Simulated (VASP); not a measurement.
InAg:

```
In Ag
1.0
     3.46479    0.00000    0.00000
     0.00000    3.46479    0.00000
     0.00000    0.00000    3.46479
In Ag
1 1
Cartesian
  1.7324 1.7324 1.7324
  0.0000 0.0000 0.0000
```

```yaml
Program: VASP 6.6.1
Task: relaxation of cell and atoms
Functional: PBEsol
Potentials_or_basis: VASP PAW PBE potentials, release 64 (In_d, Ag)
Cutoff: 500 eV
k_mesh: 7 × 7 × 7
Occupations: methfessel-paxton, width 0.05 eV
Spin: no spin polarisation
```

At the start: pressure -2.7 GPa; volume 20.80 Å³/atom.

Task: How do energy, volume and symmetry change on relaxing?

Result: Over 3 steps the energy falls by 6.7 meV/atom and the volume is 20.03 Å³/atom (-3.7 %); space group Pm-3m (No. 221, to 0.1 Å) before and after.

The path:
```tsv
step	energy change (eV)	largest force (eV/Å)	pressure (GPa)	volume (Å³)
1	0.0000	0.0000	-2.69	41.59
2	-0.0116	0.0000	1.07	39.52
3	-0.0135	0.0000	0.03	40.06
```

Final structure:
```
CELL_PARAMETERS angstrom
3.42156 0.00000 0.00000
0.00000 3.42156 0.00000
0.00000 0.00000 3.42156
ATOMIC_POSITIONS crystal
In 0.50000 0.50000 0.50000
Ag 0.00000 0.00000 0.00000
```

Caveat: the PAW data sets were made with another functional, which shifts forces and pressure a little.

Timing: the PBEsol cell relaxation behind this (2 atoms in its input) took 33 s of wall time on one MPI rank of Intel Xeon (Emerald Rapids). The command was `mpirun -np 1 vasp_std > vasp.out`. The host was shared with other jobs.
